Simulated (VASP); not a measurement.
# ScS6 (Fm-3m) in VASP: a series of runs

The runs below take ScS6 through single point, relaxation of cell and atoms, with PBE.

Program: VASP 6.6.1. These are calculated values, not measurements. Logs are shortened: lines on timing, memory, paths and dates and some standing lists are left out, and cuts for length are marked.

## 1. The cell of the first run

Symmetry: Fm-3m, No. 225, cubic system. The conventional cell has a = 8.766 Å, b = 8.766 Å, c = 8.766 Å, α = 90.00°, β = 90.00°, γ = 90.00°. Sc (site symmetry m-3m) has 6 S at 2.48 Å within 3.3 Å. Within 3.3 Å of S (site symmetry 4mm) lie 1 Sc at 2.48 Å and 4 S at 2.69 Å.

## 2. Single point, PBE (atoms taken out)

INCAR reads:

```
ALGO = Normal
EDIFF = 1E-7
ENCUT = 520
GGA = PE
ISIF = 2
ISMEAR = 0
LASPH = T
LCHARG = T
LELF = T
LREAL = F
LVHAR = T
LWAVE = F
NBANDS = 32
NELM = 100
PREC = Accurate
SIGMA = 0.1
```

KPOINTS reads:

```
k-points
0
Gamma
  8 8 8
```

POSCAR reads:

```
ScS6
1.0
    0.0000000000      4.3829145642      4.3829145642
    4.3829145642      0.0000000000      4.3829145642
    4.3829145642      4.3829145642      0.0000000000
Sc S
1 6
Direct
    0.0000000000      0.0000000000      0.0000000000
    0.7167535920      0.2832464080      0.2832464080
    0.2832464080      0.7167535920      0.7167535920
    0.2832464080      0.7167535920      0.2832464080
    0.7167535920      0.2832464080      0.7167535920
    0.2832464080      0.2832464080      0.7167535920
    0.7167535920      0.7167535920      0.2832464080
```

Potentials or basis: VASP PAW PBE potentials, release 64 (Sc_sv, S).

Command:

```sh
> cat potpaw_PBE.64/Sc_sv/POTCAR potpaw_PBE.64/S/POTCAR > POTCAR
> mpirun -np 1 vasp_std > vasp.out
```

OUTCAR:

```text
EDIFF = 1E-7
   ENCUT = 520
   GGA = PE
   ISIF = 2
   ISMEAR = 0
   LASPH = T
   LREAL = F
   NELM = 100
   PREC = Accurate

 ion  position               nearest neighbor table
   1  0.000  0.000  0.000-   2 2.48   3 2.48   4 2.48   5 2.48   6 2.48   7 2.48
   2  0.717  0.283  0.283-   1 2.48   4 2.69   5 2.69   6 2.69   7 2.69
   3  0.283  0.717  0.717-   1 2.48   4 2.69   5 2.69   6 2.69   7 2.69
   4  0.283  0.717  0.283-   1 2.48   2 2.69   3 2.69   6 2.69   7 2.69
   5  0.717  0.283  0.717-   1 2.48   2 2.69   3 2.69   6 2.69   7 2.69
   6  0.283  0.283  0.717-   1 2.48   2 2.69   3 2.69   4 2.69   5 2.69
   7  0.717  0.717  0.283-   1 2.48   2 2.69   3 2.69   4 2.69   5 2.69

  LATTYP: Found a face centered cubic cell.
 ALAT       =     8.7658291284

  Lattice vectors:

 A1 = (   0.0000000000,   4.3829145642,   4.3829145642)
 A2 = (   4.3829145642,   0.0000000000,   4.3829145642)
 A3 = (   4.3829145642,   4.3829145642,   0.0000000000)

Analysis of symmetry for initial positions (statically):
=====================================================================
 Subroutine PRICEL returns:
 Original cell was already a primitive cell.

 Routine SETGRP: Setting up the symmetry group for a
 face centered cubic supercell.

 Subroutine GETGRP returns: Found 48 space group operations
 (whereof 48 operations were pure point group operations)
 out of a pool of 48 trial point group operations.

The static configuration has the point symmetry O_h .

Analysis of symmetry for dynamics (positions and initial velocities):
=====================================================================
 Subroutine PRICEL returns:
 Original cell was already a primitive cell.

 Routine SETGRP: Setting up the symmetry group for a
 face centered cubic supercell.

 Subroutine GETGRP returns: Found 48 space group operations
 (whereof 48 operations were pure point group operations)
 out of a pool of 48 trial point group operations.

The dynamic configuration has the point symmetry O_h .

 Subroutine INISYM returns: Found 48 space group operations
 (whereof 48 operations are pure point group operations),
 and found     1 'primitive' translations

----------------------------------------------------------------------------------------

                                     Primitive cell

  volume of cell :     168.3911

  direct lattice vectors                    reciprocal lattice vectors
     0.000000000  4.382914564  4.382914564    -0.114079340  0.114079340  0.114079340
     4.382914564  0.000000000  4.382914564     0.114079340 -0.114079340  0.114079340
     4.382914564  4.382914564  0.000000000     0.114079340  0.114079340 -0.114079340

  length of vectors
     6.198377219  6.198377219  6.198377219     0.197591213  0.197591213  0.197591213

  position of ions in fractional coordinates (direct lattice)
     0.000000000  0.000000000  0.000000000
     0.716753592  0.283246408  0.283246408
     0.283246408  0.716753592  0.716753592
     0.283246408  0.716753592  0.283246408
     0.716753592  0.283246408  0.716753592
     0.283246408  0.283246408  0.716753592
     0.716753592  0.716753592  0.283246408

  ion indices of the primitive-cell ions
   primitive index   ion index
                 1           1
                 2           2
                 3           3
                 4           4
                 5           5
                 6           6
                 7           7

----------------------------------------------------------------------------------------

 KPOINTS: k-points

Automatic generation of k-mesh.
 Grid dimensions read from file:
 generate k-points for:    8    8    8

 Generating k-lattice:

  Cartesian coordinates                     Fractional coordinates (reciprocal lattice)
    -0.014259917  0.014259917  0.014259917     0.125000000  0.000000000  0.000000000
     0.014259917 -0.014259917  0.014259917     0.000000000  0.125000000  0.000000000
     0.014259917  0.014259917 -0.014259917     0.000000000  0.000000000  0.125000000

  Length of vectors
     0.024698902  0.024698902  0.024698902

  Shift w.r.t. Gamma in fractional coordinates (k-lattice)
     0.000000000  0.000000000  0.000000000

 Subroutine IBZKPT returns following result:
 ===========================================

 Found     29 irreducible k-points:

 Following reciprocal coordinates:
            Coordinates               Weight
  0.000000  0.000000  0.000000      1.000000
  0.125000  0.000000  0.000000      8.000000
  0.250000  0.000000  0.000000      8.000000
  0.375000  0.000000  0.000000      8.000000
  0.500000  0.000000  0.000000      4.000000
  0.125000  0.125000  0.000000      6.000000
[... 16 lines left out ...]
  0.500000  0.250000  0.125000     48.000000
 -0.375000  0.250000  0.125000     24.000000
 [... further k-points ...]
   k-points           NKPTS =     29   k-points in BZ     NKDIM =     29   number of bands    NBANDS=     32
   number of dos      NEDOS =    301   number of ions     NIONS =      7
   total plane-waves  NPLWV = 110592
   dimension x,y,z NGX =    48 NGY =   48 NGZ =   48
   dimension x,y,z NGXF=    96 NGYF=   96 NGZF=   96
   ions per type =               1   6
   NGX,Y,Z   is equivalent  to a cutoff of  12.87, 12.87, 12.87 a.u.
   NGXF,Y,Z  is equivalent  to a cutoff of  25.75, 25.75, 25.75 a.u.
 SYSTEM =  unknown system
   PREC   = accura    normal or accurate (medium, high low for compatibility)
   ISTART =      0    job   : 0-new  1-cont  2-samecut
   ICHARG =      2    charge: 1-file 2-atom 10-const
   ISPIN  =      1    spin polarized calculation?
   LNONCOLLINEAR =      F non collinear calculations
   LSORBIT =      F    spin-orbit coupling
   LASPH  =      T    aspherical Exc in radial PAW
   ENCUT  =  520.0 eV  38.22 Ry    6.18 a.u.  11.52 11.52 11.52*2*pi/ulx,y,z
   NELM   =    100;   NELMIN=  2; NELMDL= -5     # of ELM steps
   EDIFF  = 0.1E-06   stopping-criterion for ELM
   LREAL  =      F    real-space projection
   EDIFFG = 0.1E-05   stopping-criterion for IOM
   NSW    =      0    number of steps for IOM
   IBRION =     -1    ionic relax: 0-MD 1-quasi-New 2-CG
   NFREE  =      0    steps in history (QN), initial steepest desc. (CG)
   ISIF   =      2    stress and relaxation
   ISYM   =      2    0-nonsym 1-usesym 2-fastsym
   POTIM  = 0.5000    time-step for ionic-motion
   TEBEG  =    0.0;   TEEND  =   0.0 temperature during run
   PSTRESS=    0.0 pullay stress
   NELECT =      47.0000    total number of electrons
   NUPDOWN=      -1.0000    fix difference up-down
   EMIN   =  10.00;   EMAX   =-10.00  energy-range for DOS
   EFERMI =   0.00;   METHOD = LEGACY
   ISMEAR =     0;   SIGMA  =   0.10  broadening in eV -4-tet -1-fermi 0-gaus
   EFERMI_NEDOS =   21; number of points for ismear=-14 and -15
   IALGO  =     38    algorithm
   IMIX   =      4    mixing-type and parameters
     AMIX     =   0.40;   BMIX     =  1.00
     AMIX_MAG =   1.60;   BMIX_MAG =  1.00
  volume/ion in A,a.u.               =      24.06       162.34
  Fermi-wavevector in a.u.,A,eV,Ry     =   1.069878  2.021777 15.573772  1.144640
  Thomas-Fermi vector in A             =   2.205571
   LORBIT       =      0    0 simple, 1 ext, 2 COOP (PROOUT), +10 PAW based schemes
   GGA     = PE    functional components
   LHFCALC =     F    Hartree Fock is set to
   AEXX    =    0.0000 exact exchange contribution
   IVDW    =     0    specifies the selected vdW correction
   LEPSILON=     F    determine dielectric tensor
   LRPA    =     F    only Hartree local field effects (RPA)
 non-spin polarized calculation
 Gauss-broadening in eV      SIGMA  =   0.10
  energy-cutoff  :      520.00
  volume of cell :      168.39
 maximum number of plane-waves:      4573
 NGX is ok and might be reduce to    48

 number of electron      46.9999995 magnetization

 Free energy of the ion-electron system (eV)
  ---------------------------------------------------
  ext. energy  EPLUGINS =         0.00000000
  ---------------------------------------------------
  free energy    TOTEN  =       -27.79298460 eV

  energy without entropy =      -27.77679123  energy(sigma->0) =      -27.78488792

 E-fermi :   2.6070     XC(G=0):  -8.7714

 val. band max:        2.5786493525   @ k =   0.5000   0.2500   0.0000
 cond. band min:       2.6101766858   @ k =  -0.2500   0.2500   0.0000
 fundamental gap:      0.0315273332
 Fermi energy:         2.6069627267

 k-point     1 :       0.0000    0.0000    0.0000
  band No.  band energies     occupation
      1     -45.6374      2.00000
      2     -24.3665      2.00000
      3     -24.3665      2.00000
      4     -24.3665      2.00000
      5     -11.9870      2.00000
      6      -9.4713      2.00000
[... 24 lines left out ...]
     31       5.4829      0.00000
     32       7.1626      0.00000

 k-point     2 :       0.1250    0.0000    0.0000
  band No.  band energies     occupation
      1     -45.6374      2.00000
      2     -24.3666      2.00000
      3     -24.3665      2.00000
      4     -24.3665      2.00000
      5     -11.9509      2.00000
      6      -9.5579      2.00000
[... 24 lines left out ...]
     31       5.6751      0.00000
     32       7.3168      0.00000

 k-point     3 :       0.2500    0.0000    0.0000
  band No.  band energies     occupation
      1     -45.6374      2.00000
      2     -24.3668      2.00000
      3     -24.3665      2.00000
      4     -24.3665      2.00000
      5     -11.8547      2.00000
      6      -9.7692      2.00000
[... 24 lines left out ...]
     31       5.9646      0.00000
     32       7.8142      0.00000

 k-point     4 :       0.3750    0.0000    0.0000
  band No.  band energies     occupation
      1     -45.6374      2.00000
      2     -24.3670      2.00000
      3     -24.3665      2.00000
      4     -24.3665      2.00000
      5     -11.7409      2.00000
      6      -9.9897      2.00000
[... 24 lines left out ...]
     31       6.1659      0.00000
     32       8.1001      0.00000

 k-point     5 :       0.5000    0.0000    0.0000
  band No.  band energies     occupation
      1     -45.6374      2.00000
      2     -24.3671      2.00000
      3     -24.3665      2.00000
      4     -24.3665      2.00000
      5     -11.6862      2.00000
      6     -10.0865      2.00000
[... 584 lines left out ...]
     31       7.0396      0.00000
     32       7.0396      0.00000

 k-point    22 :       0.3750    0.2500    0.1250
  band No.  band energies     occupation
      1     -45.6374      2.00000
      2     -24.3668      2.00000
      3     -24.3666      2.00000
      4     -24.3665      2.00000
      5     -11.7935      2.00000
      6      -9.8070      2.00000
[... 24 lines left out ...]
     31       6.4272      0.00000
     32       7.5450      0.00000

 k-point    23 :       0.5000    0.2500    0.1250
  band No.  band energies     occupation
      1     -45.6374      2.00000
      2     -24.3669      2.00000
      3     -24.3667      2.00000
      4     -24.3666      2.00000
      5     -11.7102      2.00000
      6      -9.9219      2.00000
[... 24 lines left out ...]
     31       6.6488      0.00000
     32       7.4482      0.00000

 k-point    24 :      -0.3750    0.2500    0.1250
  band No.  band energies     occupation
      1     -45.6374      2.00000
      2     -24.3670      2.00000
      3     -24.3666      2.00000
      4     -24.3666      2.00000
      5     -11.6722      2.00000
      6      -9.9748      2.00000
[... 24 lines left out ...]
     31       6.7251      0.00000
     32       7.4646      0.00000

 [... further k-points ...]

------------------------ aborting loop because EDIFF is reached ----------------------------------------

  FORCE on cell =-STRESS in cart. coord.  units (eV):
  Direction    XX          YY          ZZ          XY          YZ          ZX
  --------------------------------------------------------------------------------------
  -------------------------------------------------------------------------------------
  Total        0.0179603      0.0179603      0.0179603     -0.0000000     -0.0000000      0.0000000
  in kB        0.1708858      0.1708858      0.1708858     -0.0000000     -0.0000000      0.0000000
  external PRESSURE =       0.1708858 kB  Pullay stress =       0.0000000 kB

 VOLUME and BASIS-vectors are now :
 -----------------------------------------------------------------------------
  energy-cutoff  :      520.00
  volume of cell :      168.39
      direct lattice vectors                 reciprocal lattice vectors
     0.000000000  4.382914564  4.382914564    -0.114079340  0.114079340  0.114079340
     4.382914564  0.000000000  4.382914564     0.114079340 -0.114079340  0.114079340
     4.382914564  4.382914564  0.000000000     0.114079340  0.114079340 -0.114079340

 POSITION                                       TOTAL-FORCE (eV/Angst)
 -----------------------------------------------------------------------------------
      0.00000      0.00000      0.00000         0.000000     -0.000000     -0.000000
      2.48289      4.38291      4.38291         0.019728     -0.000000     -0.000000
      6.28294      4.38291      4.38291        -0.019728     -0.000000     -0.000000
      4.38291      2.48289      4.38291         0.000000      0.019728     -0.000000
      4.38291      6.28294      4.38291         0.000000     -0.019728     -0.000000
      4.38291      4.38291      2.48289         0.000000     -0.000000      0.019728
      4.38291      4.38291      6.28294         0.000000     -0.000000     -0.019728
 -----------------------------------------------------------------------------------
    total drift:                               -0.000000      0.000000     -0.000000

  FREE ENERGIE OF THE ION-ELECTRON SYSTEM (eV)
  ---------------------------------------------------
  free  energy   TOTEN  =       -27.7929846005 eV

  energy  without entropy=      -27.7767912318  energy(sigma->0) =      -27.78488792
```

Run time: 74 s. Hardware: 1 thread of Intel Xeon 6975P-C (Granite Rapids), shared host; peak memory 0.38 GiB.

Results:

* Free energy: -27.7930 eV
* Pressure: 0.0 GPa
* Largest force: 0.020 eV/Å
* Band gap on the k mesh: zero (an odd number of electrons rules out a gap without spin polarisation)

Forces on the atoms (eV/Å):
```
Sc   0.000  0.000  0.000
S    0.020  0.000  0.000
S   -0.020  0.000  0.000
S    0.000  0.020  0.000
S    0.000 -0.020  0.000
S    0.000  0.000  0.020
S    0.000  0.000 -0.020
```

Caveat: the cell differs from its parent crystal (atoms taken out); an odd number of electrons without spin polarisation forces a metal; a magnetic or distorted state may lie lower.

## 3. Relaxation of cell and atoms, PBE (atoms taken out)

INCAR reads:

```
SYSTEM = ScS6
ALGO = Normal ; EDIFF = 1E-6
EDIFFG = -0.01 ; ENCUT = 600
GGA = PE ; IBRION = 2
ISIF = 3 ; ISMEAR = 0
LASPH = .TRUE. ; LCHARG = .FALSE.
LREAL = .FALSE. ; LWAVE = .FALSE.
NELM = 100 ; NSW = 100
PREC = Accurate ; SIGMA = 0.1
```

KPOINTS reads:

```
k-points
0
G
  8 8 8
  0 0 0
```

POSCAR reads:

```
ScS6
1.0
    0.0000000000      4.3891435270      4.3891435270
    4.3891435270      0.0000000000      4.3891435270
    4.3891435270      4.3891435270      0.0000000000
Sc S
1 6
Direct
    0.0000000000      0.0000000000      0.0000000000
    0.7153330308      0.2846669692      0.2846669692
    0.2846669692      0.7153330308      0.7153330308
    0.2846669692      0.7153330308      0.2846669692
    0.7153330308      0.2846669692      0.7153330308
    0.2846669692      0.2846669692      0.7153330308
    0.7153330308      0.7153330308      0.2846669692
```

Potentials or basis: VASP PAW PBE potentials, release 64 (Sc_sv, S).

Command:

```sh
> cat potpaw_PBE.64/Sc_sv/POTCAR potpaw_PBE.64/S/POTCAR > POTCAR
> mpirun -np 1 vasp_std > vasp.out
```

It took 4.4 min on 1 thread of Intel Xeon 6975P-C (Granite Rapids), shared host; peak memory 0.45 GiB.

The run converged. Its results:

| Property | Result |
| --- | --- |
| Free energy | -27.7940 eV |
| Relaxed volume | 24.09 Å³/atom |
| Relaxed cell | a = 6.201 Å, b = 6.201 Å, c = 6.201 Å, α = 60.00°, β = 60.00°, γ = 60.00° |
| Space group after relaxing (to 0.1 Å) | Fm-3m (No. 225) |
| Energy gained by relaxing | 0.7 meV/atom |
| Ionic steps | 5 |
| Pressure after relaxing | 0.0 GPa |
| Band gap on the k mesh | zero (an odd number of electrons rules out a gap without spin polarisation) |

Step by step:
| step | energy change (eV) | largest force (eV/Å) | pressure (GPa) | volume (Å³) |
| --- | --- | --- | --- | --- |
| 1 | 0.0000 | 0.1426 | -0.16 | 169.11 |
| 2 | -0.0043 | 0.0525 | 0.01 | 168.51 |
| 3 | -0.0048 | 0.0074 | 0.10 | 168.22 |
| 4 | -0.0048 | 0.0102 | 0.10 | 168.23 |
| 5 | -0.0050 | 0.0005 | -0.02 | 168.62 |

Final structure:
```
Sc S
1.0
     0.00000    4.38491    4.38491
     4.38491    0.00000    4.38491
     4.38491    4.38491    0.00000
Sc S
1 6
Direct
  0.00000 0.00000 0.00000
  0.71657 0.28343 0.28343
  0.28343 0.71657 0.71657
  0.28343 0.71657 0.28343
  0.71657 0.28343 0.71657
  0.28343 0.28343 0.71657
  0.71657 0.71657 0.28343
```

Levels at points of the mesh, in eV from the Fermi level:
```
           k point  band 21  band 22  band 23  band 24  band 25  band 26
(0.00, 0.00, 0.00)    -0.54    -0.54     1.04     1.04     1.04     1.61
(0.50, 0.00, 0.00)    -0.33    -0.33    -0.21     0.41     0.41     0.97
(0.50, 0.50, 0.00)    -1.20    -1.13    -0.88    -0.88    -0.60     0.60
```

Caveat: the cell differs from its parent crystal (atoms taken out); an odd number of electrons without spin polarisation forces a metal; a magnetic or distorted state may lie lower.

## 4. Single point, PBE (atoms taken out)

INCAR reads:

```
SYSTEM = ScS6
ALGO = Normal
EDIFF = 1E-7
ENCUT = 520
GGA = PE
ISIF = 2
ISMEAR = 0
LASPH = .TRUE.
LCHARG = .FALSE.
LREAL = .FALSE.
LWAVE = .FALSE.
NBANDS = 32
NELM = 100
PREC = Accurate
SIGMA = 0.1
```

KPOINTS reads:

```
k-points
0
G
  4 4 4
  0 0 0
```

POSCAR reads:

```
ScS6
1.0
    0.0000000000      5.1306038400      5.1306038400
    5.1306038400      0.0000000000      5.1306038400
    5.1306038400      5.1306038400      0.0000000000
Sc S
1 6
Direct
    0.0000000000      0.0000000000      0.0000000000
    0.7500000000      0.2500000000      0.2500000000
    0.2500000000      0.7500000000      0.7500000000
    0.2500000000      0.7500000000      0.2500000000
    0.7500000000      0.2500000000      0.7500000000
    0.2500000000      0.2500000000      0.7500000000
    0.7500000000      0.7500000000      0.2500000000
```

Command:

```sh
> cat potpaw_PBE.64/Sc_sv/POTCAR potpaw_PBE.64/S/POTCAR > POTCAR
> mpirun -np 1 vasp_std > vasp.out
```

Run time: 58 s. Hardware: 1 thread of Intel Xeon 6975P-C (Granite Rapids), shared host; peak memory 0.42 GiB.

It converged, with:

```yaml
Free_energy: -24.2510 eV
Pressure: -5.0 GPa
Band_gap_on_the_k_mesh: zero (an odd number of electrons rules out a gap without spin polarisation)
```

Levels at points of the mesh, in eV from the Fermi level:
```csv
k point,band 19,band 20,band 21,band 22,band 23,band 24,band 25,band 26,band 27,band 28
"(0.00, 0.00, 0.00)",-0.80,-0.14,-0.14,-0.14,0.46,0.46,0.46,0.68,0.68,0.68
"(0.50, 0.00, 0.00)",-1.14,-0.89,-0.57,-0.57,0.19,0.22,0.22,0.28,0.43,0.43
"(0.50, 0.50, 0.00)",-0.82,-0.81,-0.62,-0.62,-0.40,-0.40,-0.34,0.27,0.27,0.67
```

Caveat: the cell differs from its parent crystal (atoms taken out); the cell stands under tension; an odd number of electrons without spin polarisation forces a metal; a magnetic or distorted state may lie lower.

## 5. Overview

```csv
task,cell,k mesh,cutoff (eV),gap on the mesh (eV),pressure (GPa)
single point,"a = 6.198 Å, angles 60.0°, 7 atoms, atomic positions A",8 × 8 × 8,520,none,0.0
relaxation of cell and atoms,"relaxed from a = 6.207 Å, angles 60.0°, 7 atoms, atomic positions B",8 × 8 × 8,600,none,0.0
single point,"a = 7.256 Å, angles 60.0°, 7 atoms, atomic positions C",4 × 4 × 4,520,none,-5.0
```

Alike in all rows: level PBE; potentials or basis VASP PAW PBE potentials, release 64 (Sc_sv, S); no spin polarisation; smearing gaussian 0.1 eV.

Caveats: an odd number of electrons without spin polarisation forces a metal; a magnetic or distorted state may lie lower; the cell stands under tension (at least some runs).

Absolute energies hang on the potentials; compare differences alone.

The gap in the log of VASP goes by the Fermi energy; the results here count the filled bands.